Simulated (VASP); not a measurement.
Input of a VASP 6.6.1 run:

The input INCAR:

```
SYSTEM = LiHf7O15
ALGO = Normal
EDIFF = 1E-6
ENCUT = 650
GGA = PE
GGA_COMPAT = .FALSE.
ISIF = 2
ISMEAR = -1
ISPIN = 2
LASPH = .TRUE.
LCHARG = .TRUE.
LELF = .TRUE.
LMAXMIX = 4
LORBIT = 11
LREAL = .FALSE.
LVHAR = .TRUE.
LWAVE = .FALSE.
MAGMOM = -0.01 0 0 -0.01 0 -0.01 0 0 0.01 0.01 0.01 0.04 0.05 0.02 0.01 0.02 0.2 0.09 0.56 0.15 0.32 0.53 0.07
NBANDS = 102
NELECT = 162.0
NELM = 200
NUPDOWN = 2.0
PREC = Accurate
SIGMA = 0.01
```

KPOINTS

```
k-points
0
G
  1 1 1
  0 0 0
```

File POSCAR:

```
LiHf7O15
1.0
   -0.8929106187      5.2124939765      5.2775973300
    4.2687115496      0.0000000000      5.2725637241
    5.1616221682      5.2124939765     -0.0050336059
Hf Li O
7 1 15
Direct
    0.4430701633      0.2672688078      0.0211736539
    0.9505329965      0.7841790872      0.5191006000
    0.0224356537      0.7713922133      0.9498221154
    0.5150239323      0.2736363507      0.4427066843
    0.0861430327      0.2063353289      0.4813918063
    0.5547625053      0.7351824478      0.9703083746
    0.9832016627      0.2269256612      0.0533444064
    0.4505343123      0.7492931588      0.5374660604
    0.1314125676      0.8498779160      0.6105744718
    0.6427757652      0.3417342724      0.1058650884
    0.1008461109      0.4141959397      0.1436318005
    0.6298677543      0.9010350942      0.6347097922
    0.3557620302      0.6485874061      0.9077314964
    0.8665944093      0.1680527399      0.3923237726
    0.3968589576      0.0967852778      0.3599806726
    0.8991913932      0.5820960099      0.8611865780
    0.3024357925      0.0316000421      0.0375777817
    0.0188401819      0.1428323231      0.8000595347
    0.5205936635      0.6282430670      0.3084308923
    0.1787071770      0.4627466541      0.4832403969
    0.6959712641      0.9632566217      0.9667242552
    0.4926900571      0.3346398624      0.7045761584
    0.9591834859      0.8711252439      0.2049962655
```

Potentials or basis: VASP PAW PBE potentials, release 64 (Hf_pv, Li_sv, O).

Run with:

```sh
$ cat potpaw_PBE.64/Hf_pv/POTCAR potpaw_PBE.64/Li_sv/POTCAR potpaw_PBE.64/O/POTCAR > POTCAR
$ mpirun -np 1 vasp_gam > vasp.out
```

Q: What does it give for the largest force?

A: 0.480 eV/Å.

Forces on the atoms (eV/Å):
```
Hf   0.152  0.154  0.129
Hf  -0.014  0.043  0.252
Hf  -0.062  0.096  0.184
Hf  -0.303 -0.068 -0.079
Hf  -0.401  0.065 -0.220
Hf  -0.217  0.228 -0.026
Hf   0.114 -0.127 -0.179
Li  -0.011  0.016 -0.014
O    0.407  0.011 -0.254
O    0.052  0.133 -0.102
O   -0.147  0.103  0.068
O    0.119  0.146  0.152
O    0.034 -0.062 -0.087
O    0.008 -0.038  0.177
O    0.240 -0.231  0.156
O    0.025 -0.136  0.062
O    0.065  0.136 -0.099
O   -0.016  0.016  0.152
O   -0.047 -0.262  0.089
O   -0.115 -0.096 -0.023
O    0.024 -0.122  0.216
O    0.054 -0.122 -0.306
O    0.040  0.116 -0.247
```

Caveat: the k points lie up to 1.11 Å⁻¹ apart, too coarse for converged energies, forces and pressures; the cell carries a net charge on a neutralising background, which shifts energy and pressure; the total moment is fixed, so each spin has its own Fermi level and the state may be an excited one.

Cost: the PBE single point behind this (23 atoms in its input) took 4 min on one MPI rank of Intel Xeon (Emerald Rapids). The host was shared, so the time is rough.
